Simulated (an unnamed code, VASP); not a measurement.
**Two plane-wave programs on KCd2**

Contents of INCAR:

```
PREC = Accurate ; ENCUT = 520
EDIFF = 1E-6 ; ISMEAR = 0
SIGMA = 0.1 ; LREAL = False
LASPH = True ; NELM = 60
ALGO = Fast ; ISIF = 2
LWAVE = False ; LCHARG = True
GGA = PE ; LELF = True
LVHAR = True ; NBANDS = 42
```

Contents of KPOINTS:

```
regular mesh
0
Gamma
  4 4 4
```

POSCAR

```
KCd2
1.0
    6.5301138226      0.0000000000      0.0000000000
    0.0000000000      6.5301138226      0.0000000000
    0.0000000000      0.0000000000      4.2060528518
K Cd
2 4
Direct
    0.0000000000      0.0000000000      0.0000000000
    0.5000000000      0.5000000000      0.5000000000
    0.3060000000      0.3060000000      0.0000000000
    0.1940000000      0.8060000000      0.5000000000
    0.6940000000      0.6940000000      0.0000000000
    0.8060000000      0.1940000000      0.5000000000
```

Input for the unnamed code:

```yaml
crystal:
  lattice:
    - [6.5301138226, 0.0, 0.0]
    - [0.0, 6.5301138226, 0.0]
    - [0.0, 0.0, 4.2060528518]
  atoms:
    - { symbol: K, position: [0.0, 0.0, 0.0] }
    - { symbol: K, position: [0.5, 0.5, 0.5] }
    - { symbol: Cd, position: [0.306, 0.306, 0.0] }
    - { symbol: Cd, position: [0.194, 0.806, 0.5] }
    - { symbol: Cd, position: [0.694, 0.694, 0.0] }
    - { symbol: Cd, position: [0.806, 0.194, 0.5] }
basis:
  ecutwfc: 420
kpoints:
  mp_grid: { grid: [4, 4, 4] }
hamiltonian:
  xc: pbe
scf:
  occupations: { method: gaussian, width: 0.1 }
  lower_state_search: "off"
output:
  forces: true
  stress: true
  eigenvalues: true
```

Alike in both runs: task single point; functional PBE; k mesh 4 × 4 × 4; occupations gaussian, width 0.1 eV; no spin polarisation.

|  | VASP | unnamed code |
| --- | --- | --- |
| version | VASP 6.6.1 | unnamed code |
| potentials or method | VASP PAW PBE potentials, release 64 (K_sv, Cd) | scalar-relativistic, plane waves, PAW |
| plane-wave cutoff (eV) | 520 | 420 |
| valence electrons in the cell | 66 | 98 |

The unnamed code gave:

| Item | Value |
| --- | --- |
| gap on the k mesh at the Fermi level (eV) | none |
| pressure (GPa) | 12.3 |
| traceless stress, the component that is largest in VASP (GPa) | 3.90 |
| rms of the force components (eV/Å) | 0.341 |

Task: Estimate VASP's values.

Result: gap on the k mesh at the Fermi level (eV): none; pressure (GPa): 12.5; traceless stress, the component that is largest in VASP (GPa): 3.95; rms of the force components (eV/Å): 0.348.

Atom by atom the forces differ by 0.007 eV/Å (rms over components). A gap of «none» marks a metal or a gap that the smearing closes. With one functional, cell and mesh, what is left measures potentials, basis and numerics. VASP's potentials hold 66 valence electrons a cell and the unnamed code's 98, so a difference there can come from the potentials and not from the codes.

The k mesh is coarse, so the values compare programs but aren't converged.

How long it took:

- unnamed code: 8.9 s of wall time on 1 thread of an Intel Xeon at 2.8 GHz (Skylake/Cascade Lake), started by `dft run input.yaml --threads 1 --pin off --max-ram 2560MiB --backend cpu --events-out ev --progress --plain --runs-dir out`.

Each run was timed once on a host shared with other jobs, which can slow it. A run may also have computed things that aren't shown. The unnamed code was a development build. These times show the scale of the cost.
